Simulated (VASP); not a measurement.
# Al3GaN4 (P1) in VASP: a series of runs, part 3 of 3

VASP 6.6.1.

## 4. Single point, HSE06

POSCAR reads:

```
Al3GaN4
1.0
    8.8142010000      0.0000000000      0.0000000000
    0.0000000000      8.8142010000      0.0000000000
    0.0000000000      0.0000000000      8.8142010000
Al Ga N
24 8 32
Direct
    0.9977670000      0.9997960000      0.9983380000
    0.9967260000      0.9998610000      0.5013310000
    0.9991660000      0.4999130000      0.9982480000
    0.9977330000      0.4998620000      0.5015010000
    0.5016990000      0.9998770000      0.9996470000
    0.5029100000      0.9999380000      0.5001610000
    0.2497350000      0.2508000000      0.9988550000
    0.2496350000      0.7493210000      0.9990780000
    0.7497660000      0.2490590000      0.9990660000
    0.7497570000      0.2492980000      0.5007630000
    0.7498350000      0.7504810000      0.9989010000
    0.7498210000      0.7507100000      0.5006660000
    0.2497390000      0.4998190000      0.2483450000
    0.2483470000      0.5000030000      0.7514420000
    0.7484470000      0.9998670000      0.2495730000
    0.7498200000      0.9998660000      0.7501090000
    0.7498510000      0.4998670000      0.2494970000
    0.7511370000      0.4999270000      0.7502600000
    0.9978590000      0.2505720000      0.7509150000
    0.9978850000      0.7494050000      0.7506680000
    0.5015830000      0.2494500000      0.2487120000
    0.5017170000      0.2491770000      0.7506960000
    0.5015380000      0.7507180000      0.2490610000
    0.5015240000      0.7504880000      0.7511460000
    0.5004790000      0.5001790000      0.9998570000
    0.5021110000      0.5002110000      0.5003330000
    0.2499870000      0.2508360000      0.5009970000
    0.2500070000      0.7492390000      0.5011420000
    0.2514470000      0.0001650000      0.2482290000
    0.2498760000      0.0001550000      0.7519980000
    0.9980110000      0.2506400000      0.2491460000
    0.9981420000      0.7491560000      0.2488950000
    0.1241420000      0.1249390000      0.1184000000
    0.1185010000      0.1249800000      0.6256440000
    0.1272680000      0.6218530000      0.1213400000
    0.1211670000      0.6220740000      0.6285890000
    0.6256360000      0.1251490000      0.1245380000
    0.6256700000      0.1251880000      0.6257720000
    0.6287990000      0.6283250000      0.1276910000
    0.6289040000      0.6284550000      0.6290540000
    0.3725410000      0.3716780000      0.1278630000
    0.3759060000      0.3758610000      0.6321320000
    0.3786300000      0.8715430000      0.1207820000
    0.3814380000      0.8757310000      0.6256030000
    0.8711880000      0.3784210000      0.1208120000
    0.8742840000      0.3746280000      0.6253960000
    0.8712480000      0.8783940000      0.1219040000
    0.8744880000      0.8748210000      0.6260340000
    0.3815300000      0.1253620000      0.3756930000
    0.3788730000      0.1284280000      0.8788570000
    0.3755960000      0.6249290000      0.3687850000
    0.3725300000      0.6280480000      0.8716140000
    0.8713210000      0.1220430000      0.3775390000
    0.8743440000      0.1251110000      0.8746780000
    0.8711820000      0.6220220000      0.3784150000
    0.8743710000      0.6251710000      0.8755070000
    0.1242840000      0.3814920000      0.3752460000
    0.1243490000      0.3746940000      0.8750010000
    0.1217470000      0.8783690000      0.3777170000
    0.1212160000      0.8715880000      0.8781260000
    0.6286520000      0.3716340000      0.3720120000
    0.6285310000      0.3726290000      0.8721430000
    0.6255470000      0.8747900000      0.3752170000
    0.6257310000      0.8756130000      0.8750910000
```

INCAR.step1 reads:

```
SYSTEM = Al3GaN4
PREC = Accurate
ENCUT = 520
EDIFF = 1E-5
ISMEAR = -1
SIGMA = 0.05
LREAL = Auto
LASPH = .True.
NELM = 120
ALGO = Normal
ISIF = 2
LWAVE = .True.
LCHARG = .False.
GGA = PE
ISYM = -1
NBANDS = 206
GGA_COMPAT = .False.
```

INCAR.step2 reads:

```
SYSTEM = Al3GaN4
PREC = Accurate
ENCUT = 520
EDIFF = 1E-6
ISMEAR = -1
SIGMA = 0.05
LREAL = Auto
LASPH = .True.
NELM = 120
ALGO = Normal
ISIF = 2
LWAVE = .False.
LCHARG = .False.
GGA = PE
LHFCALC = .True.
HFSCREEN = 0.2079
PRECFOCK = Fast
ISTART = 1
ISYM = -1
NBANDS = 206
GGA_COMPAT = .False.
```

KPOINTS reads:

```
explicit points
1
Reciprocal
  0.25000000   0.25000000   0.25000000 1
```

Potentials or basis: VASP PAW PBE potentials, release 64 (Al, Ga_d, N).

Started as:

```bash
cat potpaw_PBE.64/Al/POTCAR potpaw_PBE.64/Ga_d/POTCAR potpaw_PBE.64/N/POTCAR > POTCAR
cp INCAR.step1 INCAR
mpirun -np 1 vasp_std > vasp.out
cp INCAR.step2 INCAR
mpirun -np 1 vasp_std > vasp.out
```

OUTCAR:

```text
SYSTEM = Al3GaN4
   PREC = Accurate
   ENCUT = 520
   EDIFF = 1E-6
   ISMEAR = -1
   LREAL = Auto
   LASPH = .True.
   NELM = 120
   ISIF = 2
   GGA = PE
   LHFCALC = .True.
   HFSCREEN = 0.2079
   PRECFOCK = Fast
   ISTART = 1
   ISYM = -1

 ion  position               nearest neighbor table
   1  0.998  1.000  0.998-  47 1.89  33 1.89  60 1.89  54 1.90  16 3.09  11 3.10   9 3.10  20 3.10
                            19 3.11  30 3.11  15 3.12  32 3.12  31 3.13   8 3.13   7 3.13  29 3.14
   2  0.997  1.000  0.501-  59 1.88  34 1.89  53 1.89  48 1.89  16 3.09  12 3.09  10 3.09  20 3.12
                            15 3.12  19 3.12  31 3.13  32 3.14  30 3.14  28 3.14  27 3.14
   3  0.999  0.500  0.998-  45 1.89  56 1.90  35 1.90  58 1.90  14 3.09  18 3.09  19 3.10  20 3.10
                             7 3.11   8 3.12  32 3.12  11 3.12  31 3.12   9 3.12  17 3.12  13 3.12
   4  0.998  0.500  0.502-  57 1.89  55 1.89  46 1.90  36 1.90  18 3.09  10 3.11  19 3.11  20 3.11
                            12 3.11  17 3.12  14 3.12  27 3.12  31 3.13  28 3.13  32 3.13  13 3.15
   5  0.502  1.000  1.000-  50 1.89  43 1.90  64 1.90  37 1.90  15 3.10   9 3.10  11 3.10  16 3.10
                            24 3.10  22 3.11  23 3.11  21 3.11  29 3.11  30 3.11   8 3.13   7 3.13
   6  0.503  1.000  0.500-  44 1.89  49 1.89  63 1.90  38 1.90  12 3.09  15 3.09  10 3.09  16 3.10
[... 508 lines left out ...]
    179      11.9945      0.00000
    180      12.0136      0.00000
 [bands above 180 left out]

------------------------ aborting loop because EDIFF is reached ----------------------------------------

  FORCE on cell =-STRESS in cart. coord.  units (eV):
  Direction    XX          YY          ZZ          XY          YZ          ZX
  --------------------------------------------------------------------------------------
  -------------------------------------------------------------------------------------
  Total       -7.2319018     -7.0432572     -7.1686683     -1.4379430     -1.4331410     -1.4136958
  in kB      -16.9205414    -16.4791679    -16.7725934     -3.3643672     -3.3531321     -3.3076359
  external PRESSURE =     -16.7241009 kB  Pullay stress =       0.0000000 kB

 VOLUME and BASIS-vectors are now :
 -----------------------------------------------------------------------------
  energy-cutoff  :      520.00
  volume of cell :      684.78
      direct lattice vectors                 reciprocal lattice vectors
     8.814201000  0.000000000  0.000000000     0.113453278  0.000000000  0.000000000
     0.000000000  8.814201000  0.000000000     0.000000000  0.113453278  0.000000000
     0.000000000  0.000000000  8.814201000     0.000000000  0.000000000  0.113453278

 POSITION                                       TOTAL-FORCE (eV/Angst)
 -----------------------------------------------------------------------------------
      8.79452      8.81240      8.79955         0.009913      0.006930      0.005900
      8.78534      8.81298      4.41883         0.016167      0.015186      0.005330
      8.80685      4.40633      8.79876         0.006677     -0.003495      0.004142
      8.79422      4.40588      4.42033         0.010237      0.006252      0.005415
      4.42208      8.81312      8.81109         0.015320      0.012913      0.010893
      4.43275      8.81365      4.40852         0.005980      0.023481      0.023953
[... 56 lines left out ...]
      5.51370      7.71057      3.30724        -0.009305     -0.015863     -0.018153
      5.51532      7.71783      7.71323        -0.013507     -0.010281     -0.004835
 -----------------------------------------------------------------------------------
    total drift:                                0.000455      0.002127     -0.000527

  FREE ENERGIE OF THE ION-ELECTRON SYSTEM (eV)
  ---------------------------------------------------
  free  energy   TOTEN  =      -536.0619701144 eV

  energy  without entropy=     -536.0619701144  energy(sigma->0) =     -536.06197011
```

OSZICAR.step1:

```text
N       E                     dE             d eps       ncg     rms          rms(c)
DAV:   1     0.488004102490E+04    0.48800E+04   -0.12543E+05   412   0.204E+03
DAV:   2     0.936592249706E+03   -0.39434E+04   -0.36955E+04   428   0.619E+02
DAV:   3    -0.372118247356E+03   -0.13087E+04   -0.12206E+04   576   0.255E+02
DAV:   4    -0.514600248910E+03   -0.14248E+03   -0.13963E+03   520   0.932E+01
DAV:   5    -0.527388432711E+03   -0.12788E+02   -0.12727E+02   680   0.313E+01    0.476E+01
DAV:   6    -0.451788754169E+03    0.75600E+02   -0.30711E+02   696   0.616E+01    0.157E+01
DAV:   7    -0.453499851861E+03   -0.17111E+01   -0.27586E+01   520   0.135E+01    0.110E+01
DAV:   8    -0.453423889047E+03    0.75963E-01   -0.37017E+00   616   0.125E+01    0.223E+00
DAV:   9    -0.453291746206E+03    0.13214E+00   -0.89318E-01   704   0.833E+00    0.911E-01
DAV:  10    -0.453298353437E+03   -0.66072E-02   -0.19546E-01   536   0.167E+00    0.511E-01
DAV:  11    -0.453302585915E+03   -0.42325E-02   -0.37299E-02   664   0.124E+00    0.189E-01
DAV:  12    -0.453302692508E+03   -0.10659E-03   -0.66924E-03   648   0.104E+00    0.934E-02
DAV:  13    -0.453303252363E+03   -0.55985E-03   -0.43032E-03   504   0.241E-01    0.536E-02
DAV:  14    -0.453303303227E+03   -0.50864E-04   -0.56212E-04   624   0.129E-01    0.336E-02
DAV:  15    -0.453303329487E+03   -0.26260E-04   -0.27365E-04   656   0.162E-01    0.256E-02
DAV:  16    -0.453303324077E+03    0.54100E-05   -0.10387E-04   408   0.815E-02    0.128E-02
DAV:  17    -0.453303326998E+03   -0.29210E-05   -0.69742E-05   408   0.287E-02
   1 F= -.45330333E+03 E0= -.45330333E+03  d E =-.979253E-10
```

Run time: 26 min. Hardware: 1 thread of Intel Xeon 6975P-C (Granite Rapids), shared host; peak memory 1 GiB.

What came out:

| Quantity | Value |
| --- | --- |
| Free energy | -536.0620 eV |
| Pressure | -1.7 GPa |
| Largest force | 0.077 eV/Å |
| Band gap on the k mesh | 5.50 eV |

Forces on the atoms (eV/Å):
```
Al   0.010  0.007  0.006
Al   0.016  0.015  0.005
Al   0.007 -0.003  0.004
Al   0.010  0.006  0.005
Al   0.015  0.013  0.011
Al   0.006  0.023  0.024
Al   0.006 -0.003  0.028
Al   0.006 -0.020 -0.010
Al   0.006  0.026 -0.009
Al   0.011 -0.003  0.003
Al   0.012  0.019  0.019
Al   0.013  0.000  0.025
Al   0.006  0.004  0.012
Al   0.007  0.006  0.007
Al   0.010  0.014  0.015
Al   0.011  0.016  0.009
Al   0.008  0.003  0.012
Al   0.013  0.006  0.006
Al   0.011  0.000 -0.004
Al   0.007 -0.014  0.019
Al   0.011 -0.001  0.037
Al   0.013  0.037  0.032
Al   0.016 -0.010  0.000
Al   0.017  0.025 -0.008
Ga   0.002 -0.005 -0.003
Ga   0.010 -0.001  0.003
Ga   0.002  0.009  0.011
Ga   0.000  0.007 -0.004
Ga  -0.006  0.007  0.006
Ga   0.002  0.006 -0.005
Ga  -0.001  0.007 -0.007
Ga   0.000  0.008  0.011
N    0.000  0.002 -0.073
N   -0.074 -0.003  0.006
N    0.028 -0.028 -0.036
N   -0.038 -0.030  0.032
N   -0.009 -0.017 -0.016
N   -0.009 -0.020 -0.013
N    0.017  0.024  0.012
N    0.015  0.015  0.018
N   -0.035 -0.036  0.023
N   -0.010 -0.014  0.060
N    0.029 -0.029 -0.037
N    0.064 -0.011 -0.014
N   -0.030  0.033 -0.037
N   -0.014 -0.006 -0.011
N   -0.040  0.032 -0.038
N   -0.016 -0.014 -0.004
N    0.064 -0.017 -0.018
N    0.020  0.009  0.012
N    0.001  0.005 -0.077
N   -0.035  0.034 -0.034
N   -0.040 -0.044  0.027
N   -0.015 -0.014 -0.007
N   -0.037 -0.031  0.031
N   -0.013 -0.003 -0.005
N   -0.009  0.062 -0.011
N   -0.012 -0.007 -0.008
N   -0.050  0.033  0.035
N   -0.041 -0.031  0.027
N    0.026 -0.032 -0.043
N    0.029 -0.040 -0.040
N   -0.009 -0.016 -0.018
N   -0.014 -0.010 -0.005
```

Levels at points of the mesh, in eV from the valence-band top:
```tsv
k point	band 164	band 165	band 166	band 167	band 168	band 169	band 170	band 171	band 172	band 173
(0.25, 0.25, 0.25)	-0.31	-0.25	-0.17	-0.03	0.00	5.50	5.52	5.52	5.89	6.86
```

Caveat: the PAW data sets were made with another functional, which shifts forces and pressure a little; a shifted mesh leaves out Γ, where band edges can lie. A k mesh can miss the band edges.

## 5. Summary

```tsv
task	level	cell	cutoff (eV)	grid for exact exchange (PRECFOCK)	share of exact exchange	screening parameter	gap on the mesh (eV)	pressure (GPa)	largest force (eV/Å)
single point	PBEsol	a = 8.814 Å, 64 atoms, atomic positions A	700	-	-	-	4.10	-0.2	0.02
relaxation of volume and atoms at fixed shape	PBEsol	relaxed from a = 8.816 Å, 64 atoms, atomic positions B	700	-	-	-	4.10	0.0	0.02
single point	HSE06	a = 8.814 Å, 64 atoms, atomic positions A	520	Fast	0.25	0.2079 1/Å	5.50	-1.7	0.08
```

Alike in all rows: potentials or basis VASP PAW PBE potentials, release 64 (Al, Ga_d, N); no spin polarisation; k mesh 1 × 1 × 1, shifted; smearing fermi-dirac 0.05 eV.

Caveats: the PAW data sets were made with another functional, which shifts forces and pressure a little; a shifted mesh leaves out Γ, where band edges can lie.

Total energies depend on the potentials used, so only differences within one code and one set of settings carry meaning.
